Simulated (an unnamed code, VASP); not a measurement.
This is a calculation of CS2 for the unnamed code.

File input.yaml:

```yaml
crystal:
  lattice:
    - [3.645788, -2.994314, 0.0]
    - [3.645788, 2.994314, 0.0]
    - [0.0, 0.0, 9.851257]
  atoms:
    - { symbol: S, position: [0.181521, 0.818479, 0.886867] }
    - { symbol: S, position: [0.318479, 0.681521, 0.386867] }
    - { symbol: S, position: [0.681521, 0.318479, 0.613133] }
    - { symbol: S, position: [0.818479, 0.181521, 0.113133] }
    - { symbol: C, position: [0.5, 0.5, 0.5] }
    - { symbol: C, position: [0.0, 0.0, 0.0] }
hamiltonian:
  xc: pbesol
  pseudopotentials: { kind: paw }
kpoints:
  mp_grid: { grid: [6, 6, 3] }
scf:
  occupations: { method: fermi_dirac, width: 0.05 }
output:
  forces: true
  stress: true
  eigenvalues: true
relax:
  f_tol: 0.01
  max_steps: 40
  cell: { stress_tol: 0.05 }
```

Potentials or basis: unnamed-code PAW.

Launch:

```sh
$ dft run input.yaml --threads 1 --pin off --max-ram 3584MiB --backend cpu --events-out ev --progress --plain --runs-dir out
```

Translate it to VASP 6.6.1. Potentials there: VASP PAW PBE potentials, release 64 (S, C).

As run (the cutoff follows the program's own potentials):

File INCAR:

```
PREC = Accurate
ENCUT = 600
EDIFF = 1E-7
ISMEAR = -1
SIGMA = 0.05
LREAL = F
LASPH = T
NELM = 100
ALGO = Normal
ISIF = 3
LWAVE = F
LCHARG = F
GGA = PS
IBRION = 2
NSW = 60
EDIFFG = -0.01
```

File KPOINTS:

```
regular mesh
0
Gamma
  6 6 3
```

File POSCAR:

```
CS2
1.0
    3.6457880000     -2.9943140000      0.0000000000
    3.6457880000      2.9943140000      0.0000000000
    0.0000000000      0.0000000000      9.8512570000
S C
4 2
Direct
    0.1815210000      0.8184790000      0.8868670000
    0.3184790000      0.6815210000      0.3868670000
    0.6815210000      0.3184790000      0.6131330000
    0.8184790000      0.1815210000      0.1131330000
    0.5000000000      0.5000000000      0.5000000000
    0.0000000000      0.0000000000      0.0000000000
```

Potentials or basis: VASP PAW PBE potentials, release 64 (S, C).

Launch:

```sh
$ cat potpaw_PBE.64/S/POTCAR potpaw_PBE.64/C/POTCAR > POTCAR
$ mpirun -np 1 vasp_std > vasp.out
```

Both were run:

|  | VASP | unnamed code | unnamed code less VASP |
| --- | --- | --- | --- |
| gap on the k mesh at the Fermi level, each at its own relaxed structure (eV) | 2.93 | 2.91 | -0.022 |
| relaxed volume (Å³/atom) | 26.69 | 27.53 | +0.833 |
| relaxed length of the cell vector where the two differ most in proportion (Å) | 9.148 | 9.465 | +0.3168 |

VASP's potentials were made for PBE, not for PBEsol.

Noted on VASP's run: the volume moved by over 15 %. Noted on the unnamed code's run: the volume moved by over 15 %; odd divisions of the mesh miss points on the zone boundary, where band edges often lie, so the gap on the mesh can be too wide; the plane-wave basis is chosen anew once the cell has moved, so the energies of steps on either side of that aren't comparable.

Run times:

|  | unnamed code | VASP |
| --- | --- | --- |
| wall time | 82 s | not given |
| run on | 1 thread | 1 core |
| processor | Intel Xeon at 2.3 GHz | Intel Xeon 6975P-C (Granite Rapids) |
| launch command | `dft run input.yaml --threads 1 --pin off --max-ram 3584MiB --backend cpu --events-out ev --progress --plain --runs-dir out` | `mpirun -np 1 vasp_std > vasp.out` |

Each run was timed once on a host shared with other jobs, which can slow it. The unnamed code's time covers its whole relaxation, of 17 steps. The unnamed code was a development build.
